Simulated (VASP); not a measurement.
NdZrS2:

```
CELL_PARAMETERS angstrom
1.89446 1.09377 6.13750
-1.89446 1.09377 6.13750
0.00000 -2.18753 6.13750
ATOMIC_POSITIONS crystal
Nd 0.00000 0.00000 0.00000
Zr 0.50000 0.50000 0.50000
S 0.24435 0.24435 0.24435
S 0.75565 0.75565 0.75565
```

The cell was generated, and may not be a known phase.

| Quantity | Value |
| --- | --- |
| Program | VASP 6.6.1 |
| Task | relaxation of cell and atoms |
| Functional | PBE |
| Potentials or basis | VASP PAW PBE potentials, release 64 (Nd_3, Zr_sv, S), 4f in core |
| Cutoff | 500 eV |
| k mesh | 6 × 6 × 6 |
| Occupations | gaussian, width 0.2 eV |
| Spin | no spin polarisation |

At the start: pressure 9.7 GPa; volume 19.08 Å³/atom.

Question: How do energy, volume and symmetry change on relaxing?

Answer: Over 7 steps the energy falls by 53.5 meV/atom and the volume is 20.64 Å³/atom (+8.2 %); space group R-3m (No. 166, to 0.1 Å) before and after.

Step by step:
```
step  energy change (eV)  largest force (eV/Å)  pressure (GPa)  volume (Å³)
   1              0.0000                0.7382            9.65        76.30
   2             -0.0163                0.2722           -7.55        89.71
   3             -0.1911                0.4514           -0.53        82.74
   4             -0.1912                0.4557           -0.36        82.61
   5             -0.2065                0.2414           -0.11        82.40
   6             -0.2128                0.0085            0.24        82.17
   7             -0.2138                0.0177           -0.26        82.55
```

Final structure:
```xyz
4
Lattice="1.9350 1.1172 6.3640 -1.9350 1.1172 6.3640 0.0000 -2.2344 6.3640" Properties=species:S:1:pos:R:3 pbc="T T T"
Nd    0.0000    2.2344   12.7279
Zr    0.0000    0.0000    9.5460
S     0.0000    0.0000    4.6004
S     0.0000    0.0000   14.4915
```

Caveat: the highest band is partly filled, so the run has too few bands; an odd number of electrons without spin polarisation forces a metal; a magnetic or distorted state may lie lower; the run has no spin polarisation.

Run time: the PBE cell relaxation behind this (4 atoms in its input) took 5.6 min of wall time on one MPI rank of Intel Xeon 6975P-C (Granite Rapids). The command was `mpirun -np 1 vasp_std > vasp.out`. The host was shared with other jobs.
